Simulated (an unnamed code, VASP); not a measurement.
## One calculation of In4PN3, two programs

```
CELL_PARAMETERS angstrom
-2.62517 2.62517 5.15090
2.62517 -2.62517 5.15090
2.62517 2.62517 -5.15090
ATOMIC_POSITIONS crystal
N 0.25000 0.75000 0.50000
N 0.50000 0.50000 0.00000
N 0.75000 0.25000 0.50000
In 0.85966 0.41112 0.00000
In 0.14034 0.14034 0.55146
In 0.41112 0.85966 0.00000
In 0.58888 0.58888 0.44854
P 0.00000 0.00000 0.00000
```

Alike in both runs: task single point; functional PBE; k mesh 8 × 8 × 8; occupations fermi-dirac, width 0.02 eV; no spin polarisation.

|  | VASP | unnamed code |
| --- | --- | --- |
| version | VASP 6.6.1 | unnamed code |
| potentials or method | VASP PAW PBE potentials, release 64 (N, In_d, P) | plane waves, PAW |
| plane-wave cutoff (eV) | 520 | 420 |
| valence electrons in the cell | 72 | 72 |

```csv
,VASP,unnamed code,unnamed code less VASP
pressure (GPa),3.2,3.1,-0.09
rms of the force components (eV/Å),0.022,0.012,-0.0096
```

The functional is the same, so the differences come from potentials, cutoffs and numerics.

Run times:

|  | VASP | unnamed code |
| --- | --- | --- |
| wall time | not given | 18 s |
| run on | 1 core | 2 threads |
| processor | Intel Xeon 6975P-C (Granite Rapids) | Arm Neoverse V2 |
| launch command | `mpirun -np 1 vasp_std > vasp.out` | `dft run input.yaml --threads 2 --pin off --max-ram 3686MiB --backend cpu --events-out ev --progress --plain --runs-dir out` |

Each time is that of a single run on a host shared with other jobs, which can slow it. A run may also have computed things that aren't shown. The unnamed code was a development build. These times show the scale of the cost.
